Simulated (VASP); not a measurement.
A run of VASP 6.6.1:

File POSCAR:

```
MoRu2
1.0
    4.7810990046      0.0000000000      0.0000000000
   -2.3905495023      4.1405531960      0.0000000000
    0.0000000000      0.0000000000      4.3736522000
Mo Ru
2 4
Direct
    0.6666666667      0.3333333333      0.0000000000
    0.3333333333      0.6666666667      0.0000000000
    0.0000000000      0.0000000000      0.0000000000
    0.0000000000      0.3308135000      0.5000000000
    0.6691865000      0.6691865000      0.5000000000
    0.3308135000      0.0000000000      0.5000000000
```

INCAR.step1

```
SYSTEM = MoRu2
PREC = Accurate
ENCUT = 550
ISMEAR = 0
SIGMA = 0.1
LREAL = .False.
LASPH = .True.
NELM = 120
NBANDS = 51
GGA = PE
ALGO = Normal
EDIFF = 1E-5
LWAVE = .True.
LCHARG = .False.
GGA_COMPAT = .False.
```

INCAR.step2

```
SYSTEM = MoRu2
PREC = Accurate
ENCUT = 550
EDIFF = 1E-6
ISMEAR = 0
SIGMA = 0.1
LREAL = .False.
LASPH = .True.
NELM = 120
ALGO = Normal
ISIF = 2
LWAVE = .False.
LCHARG = .False.
METAGGA = R2SCAN
LMIXTAU = .True.
NBANDS = 51
ISTART = 1
GGA_COMPAT = .False.
```

File KPOINTS:

```
regular mesh
0
Gamma
  12 12 8
  0 0 0
```

Potentials or basis: VASP PAW PBE potentials, release 64 (Mo_sv, Ru_pv).

Command:

```console
$ cat potpaw_PBE.64/Mo_sv/POTCAR potpaw_PBE.64/Ru_pv/POTCAR > POTCAR
$ cp INCAR.step1 INCAR
$ mpirun -np 1 vasp_std > vasp.out
$ cp INCAR.step2 INCAR
$ mpirun -np 1 vasp_std > vasp.out
```

Hardware: 1 thread of Intel(R) Xeon(R) 6975P-C (Granite Rapids) (shared host).

Task: How long does it take, and how much memory?

Result: Run time: 9.8 min on 1 thread of Intel(R) Xeon(R) 6975P-C (Granite Rapids) (shared host), peak memory 0.48 GiB. Counts: k points 95.
